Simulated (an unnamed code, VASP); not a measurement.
**HPt4 in VASP and in the unnamed code**

File INCAR:

```
PREC = Accurate
ENCUT = 520
EDIFF = 1E-6
ISMEAR = 0
SIGMA = 0.1
LREAL = F
LASPH = T
NELM = 150
ALGO = Normal
ISIF = 2
LWAVE = F
LCHARG = F
ISPIN = 2
MAGMOM = 0 0 0 0 1
LORBIT = 11
LMAXMIX = 4
LDIPOL = T
IDIPOL = 3
DIPOL = 0.5 0.5 0.307
GGA = PE
NBANDS = 32
```

Contents of KPOINTS:

```
Automatic mesh
0
Gamma
  9 7 1
```

POSCAR

```
HPt4
1.0
    2.8071640675      0.0000000000      0.0000000000
    0.0000000000      3.9699294961      0.0000000000
    0.0000000000      0.0000000000     21.1553936849
Pt H
4 1
Direct
    0.5000000000      0.5000000000      0.1890770770
    0.0000000000      0.0000000000      0.2554233740
    0.5000000000      0.5000000000      0.3268881911
    0.0000000000      0.0000000000      0.3854994999
    0.5000000000      0.5000000000      0.3793544949
```

Input for the unnamed code:

```yaml
crystal:
  lattice:
    - [2.8071640675, 0.0, 0.0]
    - [0.0, 3.9699294961, 0.0]
    - [0.0, 0.0, 21.1553936849]
  atoms:
    - { symbol: Pt, position: [0.5, 0.5, 0.189077077] }
    - { symbol: Pt, position: [0.0, 0.0, 0.255423374] }
    - { symbol: Pt, position: [0.5, 0.5, 0.3268881911] }
    - { symbol: Pt, position: [0.0, 0.0, 0.3854994999] }
    - { symbol: H, position: [0.5, 0.5, 0.3793544949], spin: 1.0 }
basis:
  ecutwfc: 420
kpoints:
  mp_grid: { grid: [9, 7, 1] }
hamiltonian:
  xc: pbe
  pseudopotentials: { kind: paw, paw: { folder: soft_1 } }
scf:
  occupations: { method: gaussian, width: 0.1 }
output:
  forces: true
  eigenvalues: true
  populations: true
magnetization:
  spin_polarized: true
efield:
  axis: 3
  dipole_correction: true
  ramp_width: 0.04
```

Alike in both runs: task single point; functional PBE; k mesh 9 × 7 × 1; occupations gaussian, width 0.1 eV; collinear spin.

|  | VASP | unnamed code |
| --- | --- | --- |
| version | VASP 6.6.1 | unnamed code |
| potentials or method | VASP PAW PBE potentials, release 64 (Pt, H) | scalar-relativistic, plane waves, PAW |
| plane-wave cutoff (eV) | 520 | 420 |
| valence electrons in the cell | 41 | 73 |

|  | VASP | unnamed code | unnamed code less VASP |
| --- | --- | --- | --- |
| gap on the k mesh at the Fermi level (eV) | none | none | - |
| rms of the force components (eV/Å) | 10.115 | 9.993 | -0.1223 |
| net moment per atom (μB) | 0.00 | 0.00 | 0.000 |

Atom by atom the forces differ by 0.123 eV/Å (rms over components). A gap of «none» marks a metal or a gap that the smearing closes. VASP's potentials hold 41 valence electrons a cell and the unnamed code's 73, so a difference there can come from the potentials and not from the codes. The unnamed code's warnings: seeded moment not kept.

Neither program's run includes spin-orbit coupling.

Run times:

- unnamed code: 145 s of wall time on 1 thread of an Arm Neoverse N1, started by `dft run input.yaml --threads 1 --pin off --max-ram 3072MiB --backend cpu --events-out ev --progress --plain --runs-dir out`.

Each run was timed once on a host shared with other jobs, which can slow it. A time includes anything else that the run computed. The unnamed code was a development build. These times show the scale of the cost.
